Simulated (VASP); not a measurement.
Here is a VASP 6.6.1 calculation.

Contents of INCAR:

```
SYSTEM = AlN
  PREC = Accurate
  ENCUT = 520
  EDIFF = 1E-6
  ISMEAR = 0
  SIGMA = 0.05
  LREAL = .False.
  LASPH = .True.
  NELM = 120
  ALGO = Normal
  ISIF = 2
  LWAVE = .False.
  LCHARG = .False.
  LDIPOL = .True.
  IDIPOL = 3
  DIPOL = 0.5 0.5 0.371
  GGA = PE
  IVDW = 12
  NBANDS = 16
  GGA_COMPAT = .False.
  NELMDL = -8
```

The input KPOINTS:

```
Automatic mesh
0
Gamma
  9 9 1
  0 0 0
```

POSCAR

```
AlN
1.0
    3.1210850460      0.0000000000      0.0000000000
   -1.5605425230      2.7029389372      0.0000000000
    0.0000000000      0.0000000000     17.5000000000
Al N
2 2
Direct
    0.3333333333      0.6666666667      0.2571428571
    0.3333333333      1.1666666667      0.4857142857
    0.6666666667      0.3333333333      0.2571428571
    0.6666666667      0.8333333333      0.4857142857
```

Potentials or basis: VASP PAW PBE potentials, release 64 (Al, N).

Launch:

```sh
$ cat potpaw_PBE.64/Al/POTCAR potpaw_PBE.64/N/POTCAR > POTCAR
$ mpirun -np 1 vasp_std > vasp.out
```

Task: Predict the dispersion energy per atom.

Result: -0.123 eV.

Task: Estimate the band gap on the k mesh.

Result: 2.50 eV (least direct gap 3.24 eV).

Task: Estimate the largest force.

Result: 0.134 eV/Å.

Forces in eV/Å, atoms in the order of the input:
```
Al   0.016  0.009  0.132
Al   0.016  0.009 -0.132
N   -0.016 -0.009 -0.008
N   -0.016 -0.009  0.008
```

Caveat: the cell differs from its parent crystal (layers slid over each other).

Time and hardware: the PBE+D3(BJ) single point behind this (4 atoms in its input) took 50 s of wall time on one MPI rank of Intel Xeon 8481C. The host was shared, so the time is rough.
